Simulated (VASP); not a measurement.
A run of VASP 6.6.1 is set up as follows.

The input POSCAR:

```
ReP
1.0
    0.0000000000      2.4458509780      2.4458509780
    2.4458509780      0.0000000000      2.4458509780
    2.4458509780      2.4458509780      0.0000000000
Re P
1 1
Direct
    0.5000000000      0.5000000000      0.5000000000
    0.0000000000      0.0000000000      0.0000000000
```

File INCAR.step1:

```
SYSTEM = ReP
PREC = Accurate
ENCUT = 520
ISMEAR = 0
SIGMA = 0.05
LREAL = .False.
LASPH = .True.
NELM = 150
LMAXMIX = 4
LDAU = .True.
LDAUTYPE = 2
LDAUL = 2 -1
LDAUU = 1 0
LDAUJ = 0 0
NBANDS = 13
GGA = PE
ALGO = Normal
EDIFF = 1E-4
LWAVE = .True.
LCHARG = .False.
```

File INCAR.step2:

```
SYSTEM = ReP
PREC = Accurate
ENCUT = 520
EDIFF = 1E-6
ISMEAR = 0
SIGMA = 0.05
LREAL = .False.
LASPH = .True.
NELM = 150
ALGO = Normal
ISIF = 2
LWAVE = .False.
LCHARG = .False.
LMAXMIX = 4
LDAU = .True.
LDAUTYPE = 2
LDAUL = 2 -1
LDAUU = 1 0
LDAUJ = 0 0
LDAUPRINT = 1
METAGGA = R2SCAN
LMIXTAU = .True.
NBANDS = 13
ISTART = 1
```

File KPOINTS:

```
regular mesh
0
Gamma
  12 12 12
  0 0 0
```

Potentials or basis: VASP PAW PBE potentials, release 64 (Re, P).

Command:

```console
$ cat potpaw_PBE.64/Re/POTCAR potpaw_PBE.64/P/POTCAR > POTCAR
$ cp INCAR.step1 INCAR
$ mpirun -np 1 vasp_std > vasp.out
$ cp INCAR.step2 INCAR
$ mpirun -np 1 vasp_std > vasp.out
```

(1) What does it give for the band gap on the k mesh?

(2) Estimate the pressure.

Answers

(1) zero (bands 6 and 7 overlap by 0.80 eV).

(2) 1.0 GPa.

Caveat: the PAW data sets were made with another functional, which shifts forces and pressure a little; spin-orbit coupling is left out, which moves the levels of the heavy elements; U without spin polarisation on a metal has little footing; the U is typed as a test and isn't derived for this compound.

Cost: the r2SCAN+U single point behind this (2 atoms in its input) needed 57 s of wall time on one MPI rank of Intel Xeon 6975P-C (Granite Rapids). The host was shared with other jobs.
